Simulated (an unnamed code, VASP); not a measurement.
**NaFeF2: VASP beside the unnamed code**

```
Na Fe F
1.0
     3.02077    0.00000    0.00000
    -1.48610    2.73866    0.00000
     0.00000    0.00000   13.80549
Na Fe F
1 1 2
Direct
  0.98003 0.06100 0.06367
  0.28749 0.59334 0.26861
  0.92752 0.89644 0.33451
  0.60065 0.26582 0.19649
```

Alike in both runs: task single point; functional PBE; k mesh 7 × 7 × 1; occupations fermi-dirac, width 0.018 eV; no spin polarisation; Hubbard terms Fe d U = 4.42 eV.

```csv
,VASP,unnamed code
version,VASP 6.6.1,unnamed code
potentials or method,"VASP PAW PBE potentials, release 64 (Na_pv, Fe, F), cutoff 520 eV",PAW plane waves
valence electrons in the cell,29,39
```

|  | VASP | unnamed code | unnamed code less VASP |
| --- | --- | --- | --- |
| rms of the force components (eV/Å) | 0.520 | 0.478 | -0.0417 |

The programs project onto different local orbitals, so the same U acts differently, and such runs can settle in different states. Atom by atom the forces differ by 0.046 eV/Å (rms over components). VASP's potentials hold 29 valence electrons a cell and the unnamed code's 39, so a difference there can come from the potentials and not from the codes. The unnamed code's warnings: filled band counts differ across k points, xc potential rough in thin density.
